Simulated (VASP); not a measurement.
# BAs (F-43m) in VASP: further runs, part 2 of 2

VASP 6.6.1. The steps go on from the part before.

### 4 Relaxation of cell and atoms, HSE06

File POSCAR:

```
BAs
1.0
    0.0000000000      2.3918677353      2.3918677353
    2.3918677353      0.0000000000      2.3918677353
    2.3918677353      2.3918677353      0.0000000000
B As
1 1
Direct
    0.0000000000      0.0000000000      0.0000000000
    0.2500000000      0.2500000000      0.2500000000
```

File INCAR.step1:

```
SYSTEM = BAs
PREC = Accurate ; ENCUT = 600
EDIFF = 1E-5 ; ISMEAR = -1
SIGMA = 0.02 ; LREAL = .False.
LASPH = .True. ; NELM = 60
ALGO = Normal ; LWAVE = .True.
LCHARG = .False. ; GGA = PE
NBANDS = 11
```

File INCAR.step2:

```
SYSTEM = BAs
PREC = Accurate ; ENCUT = 600
EDIFF = 1E-6 ; ISMEAR = -1
SIGMA = 0.02 ; LREAL = .False.
LASPH = .True. ; NELM = 60
ALGO = Normal ; ISIF = 3
LWAVE = .False. ; LCHARG = .False.
GGA = PE ; LHFCALC = .True.
HFSCREEN = 0.2079 ; PRECFOCK = Normal
IBRION = 2 ; NSW = 80
EDIFFG = -0.005 ; ISTART = 1
```

File KPOINTS:

```
Automatic mesh
0
Gamma
  6 6 6
  0 0 0
```

Potentials or basis: VASP PAW PBE potentials, release 64 (B, As).

Started as:

```
> cat potpaw_PBE.64/B/POTCAR potpaw_PBE.64/As/POTCAR > POTCAR
> cp INCAR.step1 INCAR
> mpirun -np 1 vasp_std > vasp.out
> cp INCAR.step2 INCAR
> mpirun -np 1 vasp_std > vasp.out
```

OUTCAR:

```text
SYSTEM = BAs
   PREC = Accurate
   ENCUT = 600
   EDIFF = 1E-6
   ISMEAR = -1
   LREAL = .False.
   LASPH = .True.
   NELM = 60
   ISIF = 3
   GGA = PE
   LHFCALC = .True.
   HFSCREEN = 0.2079
   PRECFOCK = Normal
   IBRION = 2
   NSW = 80
   EDIFFG = -0.005
   ISTART = 1

 ion  position               nearest neighbor table
   1  0.000  0.000  0.000-   2 2.07   2 2.07   2 2.07   2 2.07
   2  0.250  0.250  0.250-   1 2.07   1 2.07   1 2.07   1 2.07

  LATTYP: Found a face centered cubic cell.
 ALAT       =     4.7837354706

  Lattice vectors:

 A1 = (   0.0000000000,   2.3918677353,   2.3918677353)
 A2 = (   2.3918677353,   0.0000000000,   2.3918677353)
 A3 = (   2.3918677353,   2.3918677353,   0.0000000000)

Analysis of symmetry for initial positions (statically):
=====================================================================
 Subroutine PRICEL returns:
 Original cell was already a primitive cell.

 Routine SETGRP: Setting up the symmetry group for a
 face centered cubic supercell.

 Subroutine GETGRP returns: Found 24 space group operations
 (whereof 24 operations were pure point group operations)
 out of a pool of 48 trial point group operations.

The static configuration has the point symmetry T_d .

Analysis of symmetry for dynamics (positions and initial velocities):
=====================================================================
 Subroutine PRICEL returns:
 Original cell was already a primitive cell.

 Routine SETGRP: Setting up the symmetry group for a
 face centered cubic supercell.

 Subroutine GETGRP returns: Found 24 space group operations
 (whereof 24 operations were pure point group operations)
 out of a pool of 48 trial point group operations.

[... 103 lines left out ...]
   NUPDOWN=      -1.0000    fix difference up-down
   EMIN   =  10.00;   EMAX   =-10.00  energy-range for DOS
   EFERMI =   0.00;   METHOD = LEGACY
   ISMEAR =    -1;   SIGMA  =   0.02  broadening in eV -4-tet -1-fermi 0-gaus
   EFERMI_NEDOS =   21; number of points for ismear=-14 and -15
   IALGO  =     38    algorithm
   IMIX   =      1    mixing-type and parameters
     AMIX     =   0.40;   BMIX     =  1.00
     AMIX_MAG =   1.60;   BMIX_MAG =  1.00
  volume/ion in A,a.u.               =      13.68        92.34
  Fermi-wavevector in a.u.,A,eV,Ry     =   1.086486  2.053162 16.061037  1.180453
  Thomas-Fermi vector in A             =   2.222624
   LORBIT       =      0    0 simple, 1 ext, 2 COOP (PROOUT), +10 PAW based schemes
   GGA     = PE    functional components
   LHFCALC =     T    Hartree Fock is set to
   PRECFOCK=normal    Normal, Fast or Accurate (Low or Medium for compatibility)
   ENCUT4O =  -1.0   cutoff for four orbital integrals eV
   NKREDX  =     1    reduce k-point grid by
   NKREDY  =     1    reduce k-point grid by
   NKREDZ  =     1    reduce k-point grid by
   AEXX    =    0.2500 exact exchange contribution
   HFSCREEN=    0.2079 screening length (either q_TF or 0.3 A-1)
   HFSCREENC=   0.2079 screening length for correlation (either q_TF or 0.3 A-1)
   ENCUTFOCK=  -1.0 apply spherical cutoff to Coloumb kernel
   IVDW    =     0    specifies the selected vdW correction
   LEPSILON=     F    determine dielectric tensor
   LRPA    =     F    only Hartree local field effects (RPA)
 conjugate gradient relaxation of ions
 non-spin polarized calculation
  energy-cutoff  :      600.00
  volume of cell :       27.37
 maximum number of plane-waves:       941
  NGX = 24; NGY = 24; NGZ = 24

--------------------------------------- Ionic step        1  -------------------------------------------

 number of electron       8.0000000 magnetization

 Free energy of the ion-electron system (eV)
  ---------------------------------------------------
  ext. energy  EPLUGINS =         0.00000000
  ---------------------------------------------------
  free energy    TOTEN  =       -13.24305518 eV

  energy without entropy =      -13.24305518  energy(sigma->0) =      -13.24305518

------------------------ aborting loop because EDIFF is reached ----------------------------------------

  FORCE on cell =-STRESS in cart. coord.  units (eV):
  Direction    XX          YY          ZZ          XY          YZ          ZX
  --------------------------------------------------------------------------------------
  -------------------------------------------------------------------------------------
  Total       -0.2016294     -0.2016294     -0.2016294     -0.0000000     -0.0000000     -0.0000000
  in kB      -11.8038331    -11.8038331    -11.8038331     -0.0000000     -0.0000000     -0.0000000
  external PRESSURE =     -11.8038331 kB  Pullay stress =       0.0000000 kB
[... 59 lines left out ...]
--------------------------------------- Ionic step        3  -------------------------------------------

 number of electron       8.0000000 magnetization

 Free energy of the ion-electron system (eV)
  ---------------------------------------------------
  ext. energy  EPLUGINS =         0.00000000
  ---------------------------------------------------
  free energy    TOTEN  =       -13.24386960 eV

  energy without entropy =      -13.24386960  energy(sigma->0) =      -13.24386960

 E-fermi :   6.1715     XC(G=0):  -8.7729

 val. band max:        5.7562189958   @ k =   0.0000   0.0000   0.0000
 cond. band min:       7.6995107357   @ k =   0.3333   0.3333   0.0000
 fundamental gap:      1.9432917399
 Fermi energy:         6.1715171206

 k-point     1 :       0.0000    0.0000    0.0000
  band No.  band energies     occupation
      1     -11.2337      2.00000
      2       5.7562      2.00000
      3       5.7562      2.00000
      4       5.7562      2.00000
      5       9.8749      0.00000
      6       9.8749      0.00000
      7       9.8749      0.00000
      8      11.6852      0.00000
[... 192 lines left out ...]
  FREE ENERGIE OF THE ION-ELECTRON SYSTEM (eV)
  ---------------------------------------------------
  free  energy   TOTEN  =       -13.2438696038 eV

  energy  without entropy=      -13.2438696037  energy(sigma->0) =      -13.24386960

 reached required accuracy - stopping structural energy minimisation
```

OUTCAR.step1:

```text
SYSTEM = BAs
   PREC = Accurate
   ENCUT = 600
   EDIFF = 1E-5
   ISMEAR = -1
   LREAL = .False.
[... 433 lines left out ...]
      0.00000      0.00000      0.00000         0.000000      0.000000      0.000000
      1.19593      1.19593      1.19593        -0.000000     -0.000000     -0.000000
 -----------------------------------------------------------------------------------
    total drift:                               -0.000000     -0.000000     -0.000000

  FREE ENERGIE OF THE ION-ELECTRON SYSTEM (eV)
  ---------------------------------------------------
  free  energy   TOTEN  =       -11.3908556316 eV

  energy  without entropy=      -11.3908556316  energy(sigma->0) =      -11.39085563
```

OSZICAR.step1:

```text
N       E                     dE             d eps       ncg     rms          rms(c)
DAV:   1     0.145102318924E+02    0.14510E+02   -0.41065E+03   352   0.722E+02
DAV:   2    -0.112494670168E+02   -0.25760E+02   -0.24362E+02   477   0.110E+02
DAV:   3    -0.120252962199E+02   -0.77583E+00   -0.77481E+00   436   0.179E+01
DAV:   4    -0.120273210535E+02   -0.20248E-02   -0.20247E-02   388   0.104E+00
DAV:   5    -0.120273244946E+02   -0.34412E-05   -0.34411E-05   445   0.451E-02    0.491E+00
DAV:   6    -0.114563720950E+02    0.57095E+00   -0.15810E+00   379   0.511E+00    0.239E+00
DAV:   7    -0.113971693667E+02    0.59203E-01   -0.19098E-01   403   0.215E+00    0.985E-01
DAV:   8    -0.113903733566E+02    0.67960E-02   -0.20534E-02   391   0.820E-01    0.985E-02
DAV:   9    -0.113906896609E+02   -0.31630E-03   -0.79178E-04   409   0.162E-01    0.583E-02
DAV:  10    -0.113908499062E+02   -0.16025E-03   -0.19696E-04   366   0.861E-02    0.120E-02
DAV:  11    -0.113908556316E+02   -0.57253E-05   -0.52036E-06   394   0.155E-02
   1 F= -.11390856E+02 E0= -.11390856E+02  d E =-.571999E-12
```

Wall time 13 min (1 thread of Intel Xeon 6975P-C (Granite Rapids), shared host); peak memory 0.28 GiB.

Results:

* Free energy: -13.2439 eV
* Relaxed volume: 13.57 Å³/atom
* Relaxed cell: a = 3.374 Å, b = 3.374 Å, c = 3.374 Å, α = 60.00°, β = 60.00°, γ = 60.00°
* Space group after relaxing (to 0.1 Å): F-43m (No. 216)
* Energy gained by relaxing: 0.4 meV/atom
* Ionic steps: 3
* Pressure after relaxing: 0.0 GPa
* Band gap on the k mesh: 1.94 eV (least direct gap 4.12 eV)

Step by step:
```tsv
step	energy change (eV)	largest force (eV/Å)	pressure (GPa)	volume (Å³)
1	0.0000	0.0000	-1.18	27.37
2	-0.0003	0.0000	0.96	26.97
3	-0.0008	0.0000	0.02	27.15
```

Final structure:
```
CELL_PARAMETERS angstrom
0.00000 2.38546 2.38546
2.38546 0.00000 2.38546
2.38546 2.38546 0.00000
ATOMIC_POSITIONS crystal
B 0.00000 0.00000 0.00000
As 0.25000 0.25000 0.25000
```

Caveat: the PAW data sets were made with another functional, which shifts forces and pressure a little.

### 5 Overview

```tsv
task	level	cell	cutoff (eV)	smearing	share of exact exchange	screening parameter	gap on the mesh (eV)	pressure (GPa)
single point	r2SCAN0	as given	520	gaussian 0.01 eV	0.25	-	2.74	-2.6
single point	r2SCANh	as given	520	gaussian 0.01 eV	0.1	-	1.97	-0.9
relaxation of cell and atoms	HSE06	relaxed	600	fermi-dirac 0.02 eV	0.25	0.2079 1/Å	1.94	0.0
```

Alike in all rows: potentials or basis VASP PAW PBE potentials, release 64 (B, As); no spin polarisation; k mesh 6 × 6 × 6.

Caveats: the PAW data sets were made with another functional, which shifts forces and pressure a little.

Total energies depend on the potentials used, so only differences within one code and one set of settings carry meaning.
